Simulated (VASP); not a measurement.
Input of a VASP 6.6.1 run:

INCAR

```
SYSTEM = Te2Mo
ALGO     = Normal         ! electronic algorithm
DIPOL    = 0.5 0.5 0.500
EDIFF    = 1E-6           ! SCF threshold, eV
ENCUT    = 400            ! plane-wave cutoff, eV
GGA      = PE             ! functional
GGA_COMPAT= .FALSE.      
IDIPOL   = 3            
ISIF     = 2              ! what is computed and relaxed
ISMEAR   = 0              ! smearing method
IVDW     = 12             ! dispersion correction
LASPH    = .TRUE.         ! aspherical terms in the spheres
LCHARG   = .FALSE.        ! write CHGCAR
LDIPOL   = .TRUE.       
LREAL    = .FALSE.        ! projectors in reciprocal space
LWAVE    = .FALSE.        ! write WAVECAR
NBANDS   = 20             ! bands
NELM     = 120            ! most SCF steps
NELMDL   = -8           
PREC     = Accurate       ! precision mode
SIGMA    = 0.02           ! smearing width, eV
```

File KPOINTS:

```
k-points
0
G
  9 9 1
  0 0 0
```

Contents of POSCAR:

```
Te2Mo
1.0
    3.5050000000      0.0000000000      0.0000000000
   -1.7525000000      3.0354190403      0.0000000000
    0.0000000000      0.0000000000     32.0000000000
Mo Te
1 2
Direct
    0.0000000000      0.0000000000      0.5000000000
    0.3333333333      0.6666666667      0.5567656250
    0.3333333333      0.6666666667      0.4432343750
```

Potentials or basis: VASP PAW PBE potentials, release 64 (Mo_sv, Te).

Run with:

```bash
$ cat potpaw_PBE.64/Mo_sv/POTCAR potpaw_PBE.64/Te/POTCAR > POTCAR
$ mpirun -np 1 vasp_std > vasp.out
```

(1) What does it give for the largest force?

(2) Estimate the dispersion energy per atom.

(3) Estimate the band gap on the k mesh.

Results:

(1) 0.015 eV/Å.

(2) -0.400 eV.

(3) 1.19 eV.

Caveat: spin-orbit coupling is left out, which moves the levels of the heavy elements.

Time and hardware: the PBE+D3(BJ) single point behind this (3 atoms in its input) took 3.4 min (wall time) on one MPI rank of Intel Xeon 8259CL. The host was shared, so the time is rough.
